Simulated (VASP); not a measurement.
# TiTe (Pm-3m) in VASP: notebook

TiTe is run at these levels: PBE; tasks: single point.

All numbers are computed with VASP 6.6.1; they aren't measurements. Logs are shortened: lines on timing, memory, paths and dates and some standing lists are left out, and cuts for length are marked.

## (1) The cell of the first run

It takes space group Pm-3m (No. 221, cubic). The conventional cell has a = 3.631 Å, b = 3.631 Å, c = 3.631 Å, α = 90.00°, β = 90.00°, γ = 90.00°. Within 4.1 Å of Ti (site symmetry m-3m) lie 8 Te at 3.14 Å and 6 Ti at 3.63 Å. Te (site symmetry m-3m) has 8 Ti at 3.14 Å and 6 Te at 3.63 Å within 4.1 Å.

## (2) Single point, PBE

Input file INCAR:

```
  ALGO = Normal
  EDIFF = 1E-7
  ENCUT = 520
  GGA = PE
  ISIF = 2
  ISMEAR = -1
  LASPH = T
  LCHARG = T
  LELF = T
  LREAL = F
  LVHAR = T
  LWAVE = F
  NBANDS = 16
  NELM = 80
  PREC = Accurate
  SIGMA = 0.05
```

Input file KPOINTS:

```
k-points
0
Gamma
  7 7 7
```

Input file POSCAR:

```
TiTe
1.0
    3.6310931200      0.0000000000      0.0000000000
    0.0000000000      3.6310931200      0.0000000000
    0.0000000000      0.0000000000      3.6310931200
Ti Te
1 1
Direct
    0.0000000000      0.0000000000      0.0000000000
    0.5000000000      0.5000000000      0.5000000000
```

Potentials or basis: VASP PAW PBE potentials, release 64 (Ti_sv, Te).

Launch:

```sh
> cat potpaw_PBE.64/Ti_sv/POTCAR potpaw_PBE.64/Te/POTCAR > POTCAR
> mpirun -np 1 vasp_std > vasp.out
```

OUTCAR:

```text
EDIFF = 1E-7
   ENCUT = 520
   GGA = PE
   ISIF = 2
   ISMEAR = -1
   LASPH = T
   LREAL = F
   NELM = 80
   PREC = Accurate

 ion  position               nearest neighbor table
   1  0.000  0.000  0.000-   2 3.14   2 3.14   2 3.14   2 3.14   2 3.14   2 3.14   2 3.14   2 3.14

   2  0.500  0.500  0.500-   1 3.14   1 3.14   1 3.14   1 3.14   1 3.14   1 3.14   1 3.14   1 3.14

  LATTYP: Found a simple cubic cell.
 ALAT       =     3.6310931200

  Lattice vectors:

 A1 = (   3.6310931200,   0.0000000000,   0.0000000000)
 A2 = (   0.0000000000,   3.6310931200,   0.0000000000)
 A3 = (   0.0000000000,   0.0000000000,   3.6310931200)

Analysis of symmetry for initial positions (statically):
=====================================================================
 Subroutine PRICEL returns:
 Original cell was already a primitive cell.

 Routine SETGRP: Setting up the symmetry group for a
 simple cubic supercell.

 Subroutine GETGRP returns: Found 48 space group operations
 (whereof 48 operations were pure point group operations)
 out of a pool of 48 trial point group operations.

The static configuration has the point symmetry O_h .

Analysis of symmetry for dynamics (positions and initial velocities):
=====================================================================
 Subroutine PRICEL returns:
 Original cell was already a primitive cell.

 Routine SETGRP: Setting up the symmetry group for a
 simple cubic supercell.

 Subroutine GETGRP returns: Found 48 space group operations
 (whereof 48 operations were pure point group operations)
 out of a pool of 48 trial point group operations.

The dynamic configuration has the point symmetry O_h .

 Subroutine INISYM returns: Found 48 space group operations
 (whereof 48 operations are pure point group operations),
 and found     1 'primitive' translations

----------------------------------------------------------------------------------------

                                     Primitive cell

  volume of cell :      47.8754

  direct lattice vectors                    reciprocal lattice vectors
     3.631093120  0.000000000  0.000000000     0.275399161  0.000000000  0.000000000
     0.000000000  3.631093120  0.000000000     0.000000000  0.275399161  0.000000000
     0.000000000  0.000000000  3.631093120     0.000000000  0.000000000  0.275399161

  length of vectors
     3.631093120  3.631093120  3.631093120     0.275399161  0.275399161  0.275399161

  position of ions in fractional coordinates (direct lattice)
     0.000000000  0.000000000  0.000000000
     0.500000000  0.500000000  0.500000000

  ion indices of the primitive-cell ions
   primitive index   ion index
                 1           1
                 2           2

----------------------------------------------------------------------------------------

 KPOINTS: k-points

Automatic generation of k-mesh.
 Grid dimensions read from file:
 generate k-points for:    7    7    7

 Generating k-lattice:

  Cartesian coordinates                     Fractional coordinates (reciprocal lattice)
     0.039342737  0.000000000  0.000000000     0.142857143  0.000000000  0.000000000
     0.000000000  0.039342737  0.000000000     0.000000000  0.142857143  0.000000000
     0.000000000  0.000000000  0.039342737     0.000000000  0.000000000  0.142857143

  Length of vectors
     0.039342737  0.039342737  0.039342737

  Shift w.r.t. Gamma in fractional coordinates (k-lattice)
     0.000000000  0.000000000  0.000000000

 Subroutine IBZKPT returns following result:
 ===========================================

 Found     20 irreducible k-points:

 Following reciprocal coordinates:
            Coordinates               Weight
  0.000000  0.000000  0.000000      1.000000
  0.142857  0.000000  0.000000      6.000000
  0.285714  0.000000  0.000000      6.000000
  0.428571  0.000000  0.000000      6.000000
  0.142857  0.142857  0.000000     12.000000
  0.285714  0.142857  0.000000     24.000000
[... 12 lines left out ...]
  0.428571  0.428571  0.285714     24.000000
  0.428571  0.428571  0.428571      8.000000
   k-points           NKPTS =     20   k-points in BZ     NKDIM =     20   number of bands    NBANDS=     16
   number of dos      NEDOS =    301   number of ions     NIONS =      2
   total plane-waves  NPLWV =  21952
   dimension x,y,z NGX =    28 NGY =   28 NGZ =   28
   dimension x,y,z NGXF=    56 NGYF=   56 NGZF=   56
   ions per type =               1   1
   NGX,Y,Z   is equivalent  to a cutoff of  12.82, 12.82, 12.82 a.u.
   NGXF,Y,Z  is equivalent  to a cutoff of  25.64, 25.64, 25.64 a.u.
 SYSTEM =  unknown system
   PREC   = accura    normal or accurate (medium, high low for compatibility)
   ISTART =      0    job   : 0-new  1-cont  2-samecut
   ICHARG =      2    charge: 1-file 2-atom 10-const
   ISPIN  =      1    spin polarized calculation?
   LNONCOLLINEAR =      F non collinear calculations
   LSORBIT =      F    spin-orbit coupling
   LASPH  =      T    aspherical Exc in radial PAW
   ENCUT  =  520.0 eV  38.22 Ry    6.18 a.u.   6.75  6.75  6.75*2*pi/ulx,y,z
   NELM   =     80;   NELMIN=  2; NELMDL= -5     # of ELM steps
   EDIFF  = 0.1E-06   stopping-criterion for ELM
   LREAL  =      F    real-space projection
   EDIFFG = 0.1E-05   stopping-criterion for IOM
   NSW    =      0    number of steps for IOM
   IBRION =     -1    ionic relax: 0-MD 1-quasi-New 2-CG
   NFREE  =      0    steps in history (QN), initial steepest desc. (CG)
   ISIF   =      2    stress and relaxation
   ISYM   =      2    0-nonsym 1-usesym 2-fastsym
   POTIM  = 0.5000    time-step for ionic-motion
   TEBEG  =    0.0;   TEEND  =   0.0 temperature during run
   PSTRESS=    0.0 pullay stress
   NELECT =      18.0000    total number of electrons
   NUPDOWN=      -1.0000    fix difference up-down
   EMIN   =  10.00;   EMAX   =-10.00  energy-range for DOS
   EFERMI =   0.00;   METHOD = LEGACY
   ISMEAR =    -1;   SIGMA  =   0.05  broadening in eV -4-tet -1-fermi 0-gaus
   EFERMI_NEDOS =   21; number of points for ismear=-14 and -15
   IALGO  =     38    algorithm
   IMIX   =      4    mixing-type and parameters
     AMIX     =   0.40;   BMIX     =  1.00
     AMIX_MAG =   1.60;   BMIX_MAG =  1.00
  volume/ion in A,a.u.               =      23.94       161.54
  Fermi-wavevector in a.u.,A,eV,Ry     =   1.181576  2.232855 18.995387  1.396122
  Thomas-Fermi vector in A             =   2.317847
   LORBIT       =      0    0 simple, 1 ext, 2 COOP (PROOUT), +10 PAW based schemes
   GGA     = PE    functional components
   LHFCALC =     F    Hartree Fock is set to
   AEXX    =    0.0000 exact exchange contribution
   IVDW    =     0    specifies the selected vdW correction
   LEPSILON=     F    determine dielectric tensor
   LRPA    =     F    only Hartree local field effects (RPA)
 non-spin polarized calculation
  energy-cutoff  :      520.00
  volume of cell :       47.88
 maximum number of plane-waves:      1309
 NGX is ok and might be reduce to    28
   NGX = 13   NGY = 13   NGZ = 13

 number of electron      17.9999999 magnetization

 Free energy of the ion-electron system (eV)
  ---------------------------------------------------
  ext. energy  EPLUGINS =         0.00000000
  ---------------------------------------------------
  free energy    TOTEN  =       -11.53296306 eV

  energy without entropy =      -11.51705955  energy(sigma->0) =      -11.52501130

 E-fermi :   8.1597     XC(G=0): -10.4330

 val. band max:        8.1588212118   @ k =   0.4286   0.2857   0.2857
 cond. band min:       8.2371890940   @ k =   0.2857   0.2857   0.2857
 fundamental gap:      0.0783678822
 Fermi energy:         8.1596933436

 k-point     1 :       0.0000    0.0000    0.0000
  band No.  band energies     occupation
      1     -49.4848      2.00000
      2     -25.7172      2.00000
      3     -25.7172      2.00000
      4     -25.7172      2.00000
      5      -4.8294      2.00000
      6       7.0640      2.00000
[... 8 lines left out ...]
     15      14.4937      0.00000
     16      14.4937      0.00000

 k-point     2 :       0.1429    0.0000    0.0000
  band No.  band energies     occupation
      1     -49.4844      2.00000
      2     -25.7243      2.00000
      3     -25.7165      2.00000
      4     -25.7165      2.00000
      5      -4.6632      2.00000
      6       5.2225      2.00000
[... 8 lines left out ...]
     15      14.3241      0.00000
     16      15.2360      0.00000

 k-point     3 :       0.2857    0.0000    0.0000
  band No.  band energies     occupation
      1     -49.4835      2.00000
      2     -25.7404      2.00000
      3     -25.7150      2.00000
      4     -25.7150      2.00000
      5      -4.2286      2.00000
      6       3.2407      2.00000
[... 8 lines left out ...]
     15      13.9023      0.00000
     16      16.4007      0.00000

 k-point     4 :       0.4286    0.0000    0.0000
  band No.  band energies     occupation
      1     -49.4827      2.00000
      2     -25.7532      2.00000
      3     -25.7137      2.00000
      4     -25.7137      2.00000
      5      -3.7833      2.00000
      6       1.9595      2.00000
[... 8 lines left out ...]
     15      13.5256      0.00000
     16      15.0000      0.00000

 k-point     5 :       0.1429    0.1429    0.0000
  band No.  band energies     occupation
      1     -49.4840      2.00000
      2     -25.7239      2.00000
      3     -25.7234      2.00000
      4     -25.7158      2.00000
      5      -4.5023      2.00000
      6       5.2006      2.00000
[... 8 lines left out ...]
     15      14.7937      0.00000
     16      15.4471      0.00000

 k-point     6 :       0.2857    0.1429    0.0000
  band No.  band energies     occupation
      1     -49.4830      2.00000
      2     -25.7396      2.00000
      3     -25.7220      2.00000
      4     -25.7144      2.00000
      5      -4.0835      2.00000
      6       3.4049      2.00000
[... 8 lines left out ...]
     15      14.5132      0.00000
     16      14.8478      0.00000

 k-point     7 :       0.4286    0.1429    0.0000
  band No.  band energies     occupation
      1     -49.4823      2.00000
      2     -25.7523      2.00000
      3     -25.7207      2.00000
      4     -25.7132      2.00000
      5      -3.6584      2.00000
      6       2.1677      2.00000
[... 8 lines left out ...]
     15      13.2592      0.00000
     16      14.8073      0.00000

 k-point     8 :       0.2857    0.2857    0.0000
  band No.  band energies     occupation
      1     -49.4821      2.00000
      2     -25.7380      2.00000
      3     -25.7373      2.00000
      4     -25.7130      2.00000
      5      -3.7105      2.00000
      6       3.6366      2.00000
[... 8 lines left out ...]
     15      13.8380      0.00000
     16      16.6163      0.00000

 k-point     9 :       0.4286    0.2857    0.0000
  band No.  band energies     occupation
      1     -49.4813      2.00000
      2     -25.7502      2.00000
      3     -25.7361      2.00000
      4     -25.7120      2.00000
      5      -3.3414      2.00000
      6       2.7289      2.00000
[... 8 lines left out ...]
     15      14.0717      0.00000
     16      16.3990      0.00000
[... 96 lines left out ...]
 k-point    15 :       0.4286    0.2857    0.1429
  band No.  band energies     occupation
      1     -49.4809      2.00000
      2     -25.7493      2.00000
      3     -25.7354      2.00000
      4     -25.7187      2.00000
      5      -3.2029      2.00000
      6       2.8777      2.00000
[... 8 lines left out ...]
     15      13.9384      0.00000
     16      14.6368      0.00000

 k-point    16 :       0.4286    0.4286    0.1429
  band No.  band energies     occupation
      1     -49.4802      2.00000
      2     -25.7478      2.00000
      3     -25.7476      2.00000
      4     -25.7176      2.00000
      5      -2.8860      2.00000
      6       3.3877      2.00000
[... 8 lines left out ...]
     15      14.2344      0.00000
     16      14.5976      0.00000

 k-point    17 :       0.2857    0.2857    0.2857
  band No.  band energies     occupation
      1     -49.4808      2.00000
      2     -25.7360      2.00000
      3     -25.7347      2.00000
      4     -25.7347      2.00000
      5      -3.2061      2.00000
      6       4.3200      2.00000
[... 8 lines left out ...]
     15      13.6712      0.00000
     16      13.6712      0.00000

 k-point    18 :       0.4286    0.2857    0.2857
  band No.  band energies     occupation
      1     -49.4800      2.00000
      2     -25.7473      2.00000
      3     -25.7341      2.00000
      4     -25.7333      2.00000
      5      -2.8468      2.00000
      6       3.2422      2.00000
[... 8 lines left out ...]
     15      12.2769      0.00000
     16      13.5318      0.00000

 k-point    19 :       0.4286    0.4286    0.2857
  band No.  band energies     occupation
      1     -49.4793      2.00000
      2     -25.7458      2.00000
      3     -25.7456      2.00000
      4     -25.7323      2.00000
      5      -2.4951      2.00000
      6       3.5678      2.00000
[... 8 lines left out ...]
     15      12.4198      0.00000
     16      12.6901      0.00000

 k-point    20 :       0.4286    0.4286    0.4286
  band No.  band energies     occupation
      1     -49.4786      2.00000
      2     -25.7443      2.00000
      3     -25.7441      2.00000
      4     -25.7441      2.00000
      5      -2.0997      2.00000
      6       3.6368      2.00000
[... 8 lines left out ...]
     15      11.1578      0.00000
     16      11.3270      0.00000

------------------------ aborting loop because EDIFF is reached ----------------------------------------

  FORCE on cell =-STRESS in cart. coord.  units (eV):
  Direction    XX          YY          ZZ          XY          YZ          ZX
  --------------------------------------------------------------------------------------
  -------------------------------------------------------------------------------------
  Total       -3.2984316     -3.2984316     -3.2984316      0.0000000      0.0000000     -0.0000000
  in kB     -110.3839431   -110.3839431   -110.3839431      0.0000000      0.0000000     -0.0000000
  external PRESSURE =    -110.3839431 kB  Pullay stress =       0.0000000 kB

 VOLUME and BASIS-vectors are now :
 -----------------------------------------------------------------------------
  energy-cutoff  :      520.00
  volume of cell :       47.88
      direct lattice vectors                 reciprocal lattice vectors
     3.631093120  0.000000000  0.000000000     0.275399161  0.000000000  0.000000000
     0.000000000  3.631093120  0.000000000     0.000000000  0.275399161  0.000000000
     0.000000000  0.000000000  3.631093120     0.000000000  0.000000000  0.275399161

 POSITION                                       TOTAL-FORCE (eV/Angst)
 -----------------------------------------------------------------------------------
      0.00000      0.00000      0.00000         0.000000      0.000000      0.000000
      1.81555      1.81555      1.81555         0.000000      0.000000      0.000000
 -----------------------------------------------------------------------------------
    total drift:                               -0.000000      0.000000     -0.000000

  FREE ENERGIE OF THE ION-ELECTRON SYSTEM (eV)
  ---------------------------------------------------
  free  energy   TOTEN  =       -11.5329630576 eV

  energy  without entropy=      -11.5170595510  energy(sigma->0) =      -11.52501130
```

Run time: 8.3 s. Hardware: 1 thread of Intel Xeon 6975P-C (Granite Rapids), shared host; peak memory 0.16 GiB.

What came out:

```yaml
Free_energy: -11.5330 eV
Pressure: -11.0 GPa
Band_gap_on_the_k_mesh: zero (band 9 reaches 8.83 eV, above the bottom of band 10 at 7.07 eV)
```

Levels at points of the mesh, in eV from the Fermi level:
| k point | band 6 | band 7 | band 8 | band 9 | band 10 | band 11 | band 12 | band 13 |
| --- | --- | --- | --- | --- | --- | --- | --- | --- |
| (0.00, 0.00, 0.00) | -1.10 | -1.10 | -1.10 | -1.09 | -1.09 | 0.85 | 0.85 | 0.85 |

Caveat: spin-orbit coupling is left out, which moves the levels of the heavy elements.

## (3) Single point, PBE

Input file INCAR:

```
SYSTEM = TiTe
ALGO     = Normal         ! electronic algorithm
EDIFF    = 1E-7           ! SCF threshold, eV
ENCUT    = 520            ! plane-wave cutoff, eV
GGA      = PE             ! functional
ISIF     = 2              ! what is computed and relaxed
ISMEAR   = -1             ! smearing method
LASPH    = .TRUE.         ! aspherical terms in the spheres
LCHARG   = .FALSE.        ! write CHGCAR
LREAL    = .FALSE.        ! projectors in reciprocal space
LWAVE    = .FALSE.        ! write WAVECAR
NBANDS   = 16             ! bands
NELM     = 80             ! most SCF steps
PREC     = Accurate       ! precision mode
SIGMA    = 0.05           ! smearing width, eV
```

Input file KPOINTS:

```
k-points
0
G
  7 7 7
  0 0 0
```

POSCAR is that of step 2.

Potentials or basis: VASP PAW PBE potentials, release 64 (Ti_sv, Te).

Launch:

```sh
> cat potpaw_PBE.64/Ti_sv/POTCAR potpaw_PBE.64/Te/POTCAR > POTCAR
> mpirun -np 1 vasp_std > vasp.out
```

It took 31 s on 1 thread of Intel Xeon 8259CL, shared host; peak memory 0.16 GiB.

Results (log left out):

| Item | Value |
| --- | --- |
| Free energy | -11.5330 eV |
| Pressure | -11.0 GPa |
| Band gap on the k mesh | zero (band 9 reaches 8.83 eV, above the bottom of band 10 at 7.07 eV) |

Levels at points of the mesh, in eV from the Fermi level:
```csv
k point,band 6,band 7,band 8,band 9,band 10,band 11,band 12,band 13
"(0.00, 0.00, 0.00)",-1.10,-1.10,-1.10,-1.09,-1.09,0.85,0.85,0.85
```

Caveat: spin-orbit coupling is left out, which moves the levels of the heavy elements.

## (4) Single point, PBE

Input file INCAR:

```
  ALGO = Normal
  EDIFF = 1E-6
  ENCUT = 500
  GGA = PE
  GGA_COMPAT = False
  ISIF = 2
  ISMEAR = -1
  LASPH = True
  LCHARG = False
  LREAL = False
  LWAVE = False
  NBANDS = 16
  NELM = 120
  PREC = Accurate
  SIGMA = 0.03
```

Input file KPOINTS:

```
k-points
0
Gamma
  4 4 4
```

POSCAR is that of step 3.

Launch:

```sh
> cat potpaw_PBE.64/Ti_sv/POTCAR potpaw_PBE.64/Te/POTCAR > POTCAR
> mpirun -np 1 vasp_std > vasp.out
```

Wall time 11 s (1 thread of Intel Xeon Platinum 8488C (Sapphire Rapids), shared host); peak memory 0.15 GiB.

It converged, with:

```yaml
Free_energy: -11.4497 eV
Pressure: -11.4 GPa
Band_gap_on_the_k_mesh: zero (band 9 reaches 9.65 eV, above the bottom of band 10 at 7.12 eV)
```

Levels at points of the mesh, in eV from the Fermi level:
```
           k point  band 7  band 8  band 9  band 10  band 11  band 12
(0.00, 0.00, 0.00)   -1.16   -1.16   -1.08    -1.08     0.88     0.88
(0.50, 0.00, 0.00)   -1.69   -1.69   -0.58     0.96     1.34     2.79
(0.50, 0.50, 0.00)   -4.86   -1.50    0.24     0.24     0.49     0.76
(0.50, 0.50, 0.50)   -4.67   -4.67    1.45     1.45     1.51     1.51
```

Caveat: the k points lie up to 0.43 Å⁻¹ apart; spin-orbit coupling is left out, which moves the levels of the heavy elements.
